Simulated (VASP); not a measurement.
# Mg32O30F (a cell with a defect) in VASP: relaxation of the atoms with PBE

Aim: the relaxation of the atoms of Mg32O30F (a cell with a defect) with PBE.

Everything below comes from runs of VASP 6.6.1. Logs are shortened: lines on timing, memory, paths and dates and some standing lists are left out, and cuts for length are marked.

## Step 1: The cell of the first run

The cell holds a defect, 63 atoms: a = 8.606 Å, b = 8.606 Å, c = 8.606 Å, α = 90.00°, β = 90.00°, γ = 90.00°.

## Step 2: Relaxation of the atoms, PBE

The input, INCAR:

```
ALGO     = Normal         # electronic algorithm
EDIFF    = 1E-6           # SCF threshold, eV
EDIFFG   = -0.03          # ionic threshold
ENCUT    = 520            # plane-wave cutoff, eV
GGA      = PE             # functional
IBRION   = 2              # ionic algorithm
ISIF     = 2              # what is computed and relaxed
ISMEAR   = 0              # smearing method
LASPH    = T              # aspherical terms in the spheres
LCHARG   = F              # write CHGCAR
LREAL    = Auto         
LWAVE    = F              # write WAVECAR
NELECT   = 250.0        
NELM     = 60             # most SCF steps
NSW      = 80             # ionic steps
PREC     = Accurate       # precision mode
SIGMA    = 0.02           # smearing width, eV
```

The input, KPOINTS:

```
k-points
0
Gamma
  1 1 1
```

The input, POSCAR:

```
Mg32O30F
1.0
    8.6060000000      0.0000000000      0.0000000000
    0.0000000000      8.6060000000      0.0000000000
    0.0000000000      0.0000000000      8.6060000000
Mg O F
32 30 1
Direct
    0.4916805000     -0.0037057000      0.0008451000
    0.7446047000      0.2452852000     -0.0020822000
    0.7518675000     -0.0038615000      0.2579196000
    0.0013281000      0.0054020000      0.0024497000
    0.2502973000      0.2485801000      0.0042576000
    0.4933739000      0.4987266000      0.0028014000
    0.7523899000      0.7467713000      0.0034976000
    0.2486026000     -0.0043564000      0.2521095000
    0.5007393000      0.2513956000      0.2494835000
    0.7499461000      0.5034145000      0.2489176000
    0.5034063000     -0.0026894000      0.5034469000
    0.7479957000      0.2483549000      0.4967123000
    0.7499407000     -0.0056169000      0.7492830000
    0.0020054000      0.4955805000      0.0047096000
    0.2568042000      0.7555124000     -0.0054257000
   -0.0025048000      0.2502167000      0.2437032000
    0.2486413000      0.4950200000      0.2419584000
    0.5008172000      0.7518399000      0.2505554000
    0.0014101000      0.0026052000      0.5023814000
    0.2492603000      0.2460932000      0.4966755000
    0.5051840000      0.5019153000      0.4996099000
    0.7476221000      0.7528698000      0.5037005000
    0.2518259000      0.0014777000      0.7509471000
    0.4994670000      0.2498182000      0.7513105000
    0.7505431000      0.5054629000      0.7505106000
    0.0000347000      0.7492970000      0.2472719000
    0.0022022000      0.4946955000      0.4976100000
    0.2466143000      0.7506588000      0.5008073000
   -0.0021260000      0.2528683000      0.7560302000
    0.2534578000      0.4973115000      0.7421170000
    0.5045159000      0.7480190000      0.7533067000
   -0.0083749000      0.7526669000      0.7484064000
    0.7457897000      0.2508330000      0.2527295000
   -0.0009427000      0.4966091000      0.2491851000
    0.0018460000      0.2494536000      0.4911115000
    0.2547355000      0.2467286000      0.2521089000
    0.4953998000      0.5060195000      0.2474864000
    0.7475671000      0.7534817000      0.2498937000
    0.0012544000      0.0023839000      0.2467105000
    0.5051110000      0.2577420000      0.5048287000
    0.7465105000      0.5000677000      0.4967049000
   -0.0036274000      0.7536211000      0.5046684000
    0.7555609000      0.2514931000      0.7519590000
   -0.0003336000      0.5000320000      0.7467755000
    0.0021154000      0.2472632000      0.0008956000
    0.2464416000      0.7559273000      0.2464323000
    0.2493614000      0.5031948000      0.5008340000
    0.5029267000      0.7516798000      0.4984688000
    0.7544536000     -0.0034014000      0.5047598000
    0.2495848000      0.2407796000      0.7562436000
    0.4952834000      0.4967180000      0.7499120000
    0.7503117000      0.7552343000      0.7535282000
   -0.0003302000      0.0045632000      0.7479539000
    0.5046894000      0.2553566000      0.0033887000
    0.7459499000      0.4977426000     -0.0045605000
   -0.0003946000      0.7509767000     -0.0035390000
    0.2545974000      0.7474116000      0.7493755000
    0.4969518000     -0.0012782000      0.7421541000
    0.2512305000      0.4976165000      0.0044722000
    0.5022905000      0.7464281000     -0.0000061000
    0.7504285000     -0.0018629000     -0.0043928000
    0.2542926000      0.0015486000     -0.0035564000
    0.5031995000      0.0003948000      0.2446495000
```

Potentials or basis: VASP PAW PBE potentials, release 64 (Mg, O, F).

Command:

```bash
$ cat potpaw_PBE.64/Mg/POTCAR potpaw_PBE.64/O/POTCAR potpaw_PBE.64/F/POTCAR > POTCAR
$ mpirun -np 1 vasp_gam > vasp.out
```

OUTCAR:

```text
EDIFF = 1E-6
   EDIFFG = -0.03
   ENCUT = 520
   GGA = PE
   IBRION = 2
   ISIF = 2
   ISMEAR = 0
   LASPH = T
   LREAL = Auto
   NELECT = 250.0
   NELM = 60
   NSW = 80
   PREC = Accurate

 ion  position               nearest neighbor table
   1  0.492  0.996  0.001-  62 2.04  63 2.10  60 2.15  58 2.23  61 2.23  54 2.23  15 2.90  23 2.98
                             5 3.01  18 3.01   8 3.01  31 3.02   2 3.05  24 3.06   9 3.07  13 3.10
   2  0.745  0.245  0.998-  54 2.07  43 2.12  61 2.13  55 2.17  33 2.19  45 2.22  24 2.99  29 3.01
                             9 3.02   4 3.02  16 3.04  13 3.04   1 3.05   6 3.07  25 3.09  14 3.09
   3  0.752  0.996  0.258-  38 2.09  49 2.12  63 2.14  39 2.15  33 2.19  61 2.26  22 2.98  12 2.99
                            11 3.01  19 3.01  26 3.01  18 3.02  16 3.04   7 3.07   4 3.07   9 3.08
   4  0.001  0.005  0.002-  45 2.08  39 2.10  61 2.16  62 2.18  56 2.19  53 2.19  16 2.96   5 3.00
                            29 3.01   2 3.02   8 3.03  26 3.05  23 3.06  13 3.07   3 3.07  15 3.08
   5  0.250  0.249  0.004-  62 2.13  36 2.13  50 2.14  45 2.14  59 2.14  54 2.19  17 2.95   4 3.00
                            16 3.00   6 3.00   1 3.01  14 3.01   9 3.02  23 3.05  29 3.05   8 3.05
   6  0.493  0.499  0.003-  59 2.08  54 2.10  37 2.11  60 2.13  55 2.17  51 2.18  17 2.95   5 3.00
                            15 3.01   9 3.01  31 3.04  24 3.05  18 3.05  30 3.05  10 3.06   2 3.07
   7  0.752  0.747  0.003-  38 2.12  56 2.13  55 2.14  52 2.15  60 2.15  61 2.16  10 2.97  26 2.99
                            25 3.01  32 3.01  31 3.03  18 3.03  14 3.05  13 3.05   3 3.07   6 3.09
   8  0.249  0.996  0.252-  46 2.06  39 2.13  36 2.16  63 2.19  62 2.20  28 3.00   1 3.01  26 3.01
                            20 3.01  18 3.02   4 3.03  19 3.03  15 3.03   5 3.05  16 3.08  11 3.08
   9  0.501  0.251  0.249-  33 2.11  36 2.12  54 2.12  63 2.16  37 2.19  40 2.20   6 3.01  12 3.01
[... 76 lines left out ...]
  62  0.254  0.002  0.996-   1 2.04  23 2.11  15 2.12   5 2.13   4 2.18   8 2.20
  63  0.503  0.000  0.245-   1 2.10  18 2.14   3 2.14   9 2.16   8 2.19  11 2.23

  LATTYP: Found a simple cubic cell.
 ALAT       =     8.6060000000

  Lattice vectors:

 A1 = (   8.6060000000,   0.0000000000,   0.0000000000)
 A2 = (   0.0000000000,   8.6060000000,   0.0000000000)
 A3 = (   0.0000000000,   0.0000000000,   8.6060000000)

Analysis of symmetry for initial positions (statically):
=====================================================================
 Subroutine PRICEL returns:
 Original cell was already a primitive cell.

 Routine SETGRP: Setting up the symmetry group for a
 simple cubic supercell.

 Subroutine GETGRP returns: Found  1 space group operations
 (whereof  1 operations were pure point group operations)
 out of a pool of 48 trial point group operations.

The static configuration has the point symmetry C_1 .

Analysis of symmetry for dynamics (positions and initial velocities):
=====================================================================
 Subroutine PRICEL returns:
 Original cell was already a primitive cell.

 Routine SETGRP: Setting up the symmetry group for a
 simple cubic supercell.

 Subroutine GETGRP returns: Found  1 space group operations
 (whereof  1 operations were pure point group operations)
 out of a pool of 48 trial point group operations.

The dynamic configuration has the point symmetry C_1 .

 Subroutine INISYM returns: Found  1 space group operations
 (whereof  1 operations are pure point group operations),
 and found     1 'primitive' translations

----------------------------------------------------------------------------------------

                                     Primitive cell

  volume of cell :     637.3882

  direct lattice vectors                    reciprocal lattice vectors
     8.606000000  0.000000000  0.000000000     0.116198001  0.000000000  0.000000000
     0.000000000  8.606000000  0.000000000     0.000000000  0.116198001  0.000000000
     0.000000000  0.000000000  8.606000000     0.000000000  0.000000000  0.116198001

  length of vectors
     8.606000000  8.606000000  8.606000000     0.116198001  0.116198001  0.116198001

  position of ions in fractional coordinates (direct lattice)
     0.491680500  0.996294300  0.000845100
[... 168 lines left out ...]
   ISTART =      0    job   : 0-new  1-cont  2-samecut
   ICHARG =      2    charge: 1-file 2-atom 10-const
   ISPIN  =      1    spin polarized calculation?
   LNONCOLLINEAR =      F non collinear calculations
   LSORBIT =      F    spin-orbit coupling
   LASPH  =      T    aspherical Exc in radial PAW
   ENCUT  =  520.0 eV  38.22 Ry    6.18 a.u.  16.00 16.00 16.00*2*pi/ulx,y,z
   NELM   =     60;   NELMIN=  2; NELMDL= -5     # of ELM steps
   EDIFF  = 0.1E-05   stopping-criterion for ELM
   LREAL  =      T    real-space projection
   EDIFFG = -.3E-01   stopping-criterion for IOM
   NSW    =     80    number of steps for IOM
   IBRION =      2    ionic relax: 0-MD 1-quasi-New 2-CG
   NFREE  =      1    steps in history (QN), initial steepest desc. (CG)
   ISIF   =      2    stress and relaxation
   ISYM   =      2    0-nonsym 1-usesym 2-fastsym
   POTIM  = 0.5000    time-step for ionic-motion
   TEBEG  =    0.0;   TEEND  =   0.0 temperature during run
   PSTRESS=    0.0 pullay stress
   NELECT =     250.0000    total number of electrons
   NUPDOWN=      -1.0000    fix difference up-down
   EMIN   =  10.00;   EMAX   =-10.00  energy-range for DOS
   EFERMI =   0.00;   METHOD = LEGACY
   ISMEAR =     0;   SIGMA  =   0.02  broadening in eV -4-tet -1-fermi 0-gaus
   EFERMI_NEDOS =   21; number of points for ismear=-14 and -15
   IALGO  =     38    algorithm
   IMIX   =      4    mixing-type and parameters
     AMIX     =   0.40;   BMIX     =  1.00
     AMIX_MAG =   1.60;   BMIX_MAG =  1.00
  volume/ion in A,a.u.               =      10.12        68.27
  Fermi-wavevector in a.u.,A,eV,Ry     =   1.198359  2.264570 19.538830  1.436064
  Thomas-Fermi vector in A             =   2.334250
   LORBIT       =      0    0 simple, 1 ext, 2 COOP (PROOUT), +10 PAW based schemes
   GGA     = PE    functional components
   LHFCALC =     F    Hartree Fock is set to
   AEXX    =    0.0000 exact exchange contribution
   IVDW    =     0    specifies the selected vdW correction
   LEPSILON=     F    determine dielectric tensor
   LRPA    =     F    only Hartree local field effects (RPA)
 conjugate gradient relaxation of ions
 non-spin polarized calculation
 Gauss-broadening in eV      SIGMA  =   0.02
  energy-cutoff  :      520.00
  volume of cell :      637.39
 maximum number of plane-waves:      8539
   NGX = 33   NGY = 33   NGZ = 33

--------------------------------------- Ionic step        1  -------------------------------------------

 number of electron     250.0000051 magnetization

 Free energy of the ion-electron system (eV)
  ---------------------------------------------------
  ext. energy  EPLUGINS =         0.00000000
  ---------------------------------------------------
  free energy    TOTEN  =      -369.60491778 eV

  energy without entropy =     -369.60491778  energy(sigma->0) =     -369.60491778

------------------------ aborting loop because EDIFF is reached ----------------------------------------

  FORCE on cell =-STRESS in cart. coord.  units (eV):
  Direction    XX          YY          ZZ          XY          YZ          ZX
  --------------------------------------------------------------------------------------
  -------------------------------------------------------------------------------------
  Total      -22.5186176    -23.0820794    -21.9974926      0.0327238      0.1183270     -0.1952617
  in kB      -56.6041513    -58.0205027    -55.2942201      0.0822565      0.2974337     -0.4908217
  external PRESSURE =     -56.6396247 kB  Pullay stress =       0.0000000 kB
[... 272 lines left out ...]
  FREE ENERGIE OF THE ION-ELECTRON SYSTEM (eV)
  ---------------------------------------------------
  free  energy   TOTEN  =      -370.9602936655 eV

  energy  without entropy=     -370.9602936655  energy(sigma->0) =     -370.96029367

[... ionic steps 4 to 7 ...]

--------------------------------------- Ionic step        8  -------------------------------------------

 number of electron     249.9999862 magnetization

------------------------ aborting loop because EDIFF is reached ----------------------------------------
[... 189 lines left out ...]
--------------------------------------- Ionic step       10  -------------------------------------------

 number of electron     249.9999859 magnetization

 Free energy of the ion-electron system (eV)
  ---------------------------------------------------
  ext. energy  EPLUGINS =         0.00000000
  ---------------------------------------------------
  free energy    TOTEN  =      -371.20654699 eV

  energy without entropy =     -371.20654699  energy(sigma->0) =     -371.20654699

 E-fermi :   4.8956     XC(G=0): -10.6911

 val. band max:        4.7651065344   @ k =   0.0000   0.0000   0.0000
 cond. band min:       7.2734756833   @ k =   0.0000   0.0000   0.0000
 fundamental gap:      2.5083691489
 Fermi energy:         4.8955975922

 k-point     1 :       0.0000    0.0000    0.0000
  band No.  band energies     occupation
      1     -20.9396      2.00000
      2     -14.2260      2.00000
      3     -13.6836      2.00000
      4     -13.6796      2.00000
      5     -13.6289      2.00000
      6     -13.5886      2.00000
[... 129 lines left out ...]
    136      10.5503      0.00000
    137      10.5655      0.00000
 [bands above 137 left out]

------------------------ aborting loop because EDIFF is reached ----------------------------------------

  FORCE on cell =-STRESS in cart. coord.  units (eV):
  Direction    XX          YY          ZZ          XY          YZ          ZX
  --------------------------------------------------------------------------------------
  -------------------------------------------------------------------------------------
  Total      -22.8404338    -23.4083256    -22.8545579      0.0064013      0.0059424     -0.0926338
  in kB      -57.4130879    -58.8405748    -57.4485909      0.0160907      0.0149373     -0.2328499
  external PRESSURE =     -57.9007512 kB  Pullay stress =       0.0000000 kB
[... 78 lines left out ...]
  FREE ENERGIE OF THE ION-ELECTRON SYSTEM (eV)
  ---------------------------------------------------
  free  energy   TOTEN  =      -371.2065469851 eV

  energy  without entropy=     -371.2065469851  energy(sigma->0) =     -371.20654699

 reached required accuracy - stopping structural energy minimisation
```

Wall time 30 min (1 thread of Intel Xeon 8481C, shared host); peak memory 0.66 GiB.

What came out:

```
Free energy                  : -371.2065 eV
Energy gained by relaxing    : 25.4 meV/atom
Ionic steps                  : 10
Largest force after relaxing : 0.021 eV/Å
```

Forces on the atoms (eV/Å):
```
Mg   0.003  0.005  0.000
Mg   0.002 -0.005 -0.011
Mg  -0.002  0.001 -0.002
Mg   0.001  0.000  0.004
Mg  -0.009  0.006 -0.004
Mg   0.009 -0.002  0.000
Mg   0.005 -0.001  0.002
Mg   0.006  0.005  0.005
Mg  -0.004 -0.005 -0.008
Mg   0.000 -0.014  0.007
Mg  -0.011  0.001 -0.018
Mg   0.000 -0.004 -0.006
Mg  -0.011 -0.002 -0.003
Mg   0.004  0.010 -0.003
Mg   0.002  0.003  0.001
Mg   0.001  0.002  0.004
Mg   0.004  0.001  0.012
Mg   0.009  0.004 -0.003
Mg   0.002 -0.006 -0.006
Mg   0.001 -0.001  0.007
Mg  -0.004 -0.015  0.002
Mg  -0.009 -0.006  0.003
Mg  -0.005 -0.002  0.002
Mg   0.003 -0.005  0.008
Mg   0.000  0.003 -0.008
Mg  -0.006 -0.012 -0.001
Mg   0.004 -0.001  0.011
Mg   0.002 -0.005  0.002
Mg  -0.009  0.009  0.002
Mg   0.004  0.009  0.000
Mg   0.003 -0.002  0.008
Mg  -0.004 -0.002  0.010
O    0.009 -0.002 -0.002
O   -0.005  0.005  0.008
O    0.006 -0.005 -0.007
O   -0.002  0.001  0.007
O   -0.002  0.001 -0.001
O    0.003 -0.010  0.000
O   -0.006 -0.001 -0.001
O   -0.005 -0.006 -0.003
O    0.001  0.003  0.000
O   -0.002  0.003 -0.002
O   -0.005 -0.016 -0.011
O    0.009  0.005 -0.005
O   -0.004 -0.002  0.002
O    0.009  0.003  0.002
O    0.000  0.003  0.005
O    0.000 -0.002 -0.004
O   -0.007  0.004 -0.007
O    0.000  0.002  0.003
O   -0.002 -0.005  0.012
O   -0.008  0.003  0.000
O    0.004 -0.005  0.003
O    0.001  0.004 -0.004
O    0.002  0.001  0.005
O    0.001  0.013  0.001
O    0.007  0.011  0.007
O   -0.005  0.005  0.006
O    0.003  0.002 -0.001
O    0.008 -0.004 -0.004
O    0.006  0.006 -0.013
O   -0.006  0.000  0.003
F   -0.001  0.013 -0.015
```

The path:
```
step  energy change (eV)  largest force (eV/Å)  pressure (GPa)
   1              0.0000                2.1397           -5.66
   2             -1.3179                0.5698           -5.79
   3             -1.3554                0.5452           -5.73
   4             -1.5330                0.2401           -5.80
   5             -1.5693                0.2094           -5.79
   6             -1.5920                0.1026           -5.80
   7             -1.5930                0.1153           -5.80
   8             -1.5992                0.0561           -5.80
   9             -1.6003                0.0472           -5.79
  10             -1.6016                0.0210           -5.79
```

Final structure:
```cif
data_structure
_symmetry_space_group_name_H-M 'P 1'
_symmetry_Int_Tables_number 1
_cell_length_a 8.6060
_cell_length_b 8.6060
_cell_length_c 8.6060
_cell_angle_alpha 90.000
_cell_angle_beta 90.000
_cell_angle_gamma 90.000
_cell_volume 637.39
loop_
_atom_site_label
_atom_site_type_symbol
_atom_site_fract_x
_atom_site_fract_y
_atom_site_fract_z
_atom_site_occupancy
Mg1 Mg 0.50142 0.99978 0.98809 1
Mg2 Mg 0.75006 0.25037 0.99992 1
Mg3 Mg 0.76182 0.99992 0.24858 1
Mg4 Mg 0.99853 0.99990 0.99782 1
Mg5 Mg 0.25033 0.25090 0.99992 1
Mg6 Mg 0.50009 0.50001 0.99784 1
Mg7 Mg 0.75013 0.74953 0.99959 1
Mg8 Mg 0.23678 0.99985 0.24480 1
Mg9 Mg 0.50032 0.26232 0.24994 1
Mg10 Mg 0.75193 0.50033 0.24943 1
Mg11 Mg 0.50536 0.99995 0.51331 1
Mg12 Mg 0.75010 0.25137 0.49997 1
Mg13 Mg 0.75222 0.00003 0.75154 1
Mg14 Mg 0.99981 0.49968 0.99890 1
Mg15 Mg 0.24992 0.74862 0.99964 1
Mg16 Mg 0.99982 0.25176 0.24974 1
Mg17 Mg 0.24805 0.49991 0.24857 1
Mg18 Mg 0.49996 0.73781 0.24974 1
Mg19 Mg 0.99382 0.00015 0.50198 1
Mg20 Mg 0.25022 0.25470 0.49952 1
Mg21 Mg 0.50116 0.50034 0.50167 1
Mg22 Mg 0.75030 0.74891 0.49982 1
Mg23 Mg 0.24817 0.99995 0.75600 1
Mg24 Mg 0.50008 0.25195 0.74984 1
Mg25 Mg 0.75100 0.49991 0.75015 1
Mg26 Mg 0.99999 0.74826 0.24973 1
Mg27 Mg 0.99904 0.49993 0.50036 1
Mg28 Mg 0.25001 0.74529 0.49967 1
Mg29 Mg 0.00037 0.25063 0.74971 1
Mg30 Mg 0.24911 0.49969 0.75058 1
Mg31 Mg 0.49998 0.74806 0.74979 1
Mg32 Mg 0.00025 0.74908 0.74953 1
O1 O 0.74741 0.24739 0.25000 1
O2 O 0.00021 0.49988 0.24983 1
O3 O 0.00009 0.24930 0.49918 1
O4 O 0.25278 0.24716 0.24969 1
O5 O 0.49988 0.50006 0.25000 1
O6 O 0.74754 0.75268 0.24994 1
O7 O 0.99965 0.00001 0.24961 1
O8 O 0.50028 0.24736 0.49731 1
O9 O 0.74952 0.50005 0.49910 1
O10 O 0.00019 0.75071 0.49910 1
O11 O 0.74951 0.24942 0.74985 1
O12 O 0.00019 0.49981 0.74963 1
O13 O 0.00035 0.24912 0.00046 1
O14 O 0.25245 0.75257 0.24968 1
O15 O 0.25073 0.49991 0.49894 1
O16 O 0.50012 0.75274 0.49728 1
O17 O 0.74789 0.99998 0.49746 1
O18 O 0.25083 0.24911 0.74963 1
O19 O 0.49987 0.50004 0.74951 1
O20 O 0.74960 0.75067 0.74962 1
O21 O 0.99996 0.00004 0.74998 1
O22 O 0.49995 0.24725 0.00246 1
O23 O 0.74937 0.49996 0.00040 1
O24 O 0.00027 0.75051 0.00036 1
O25 O 0.25059 0.75054 0.74955 1
O26 O 0.50043 0.99988 0.75030 1
O27 O 0.25068 0.49979 0.00031 1
O28 O 0.49976 0.75249 0.00231 1
O29 O 0.74796 0.99984 0.00208 1
O30 O 0.25278 0.99985 0.00215 1
F1 F 0.50487 0.99939 0.24558 1
```

Levels at points of the mesh, in eV from the Fermi level:
| k point | band 122 | band 123 | band 124 | band 125 | band 126 | band 127 | band 128 | band 129 |
| --- | --- | --- | --- | --- | --- | --- | --- | --- |
| (0.00, 0.00, 0.00) | -2.32 | -2.30 | -2.29 | -0.13 | 2.38 | 3.66 | 4.10 | 4.17 |

Caveat: the k points lie up to 0.73 Å⁻¹ apart; the cell carries a net charge on a neutralising background, which shifts energy and pressure; the cell is charged against a uniform background, so pressure and absolute levels hang on convention.
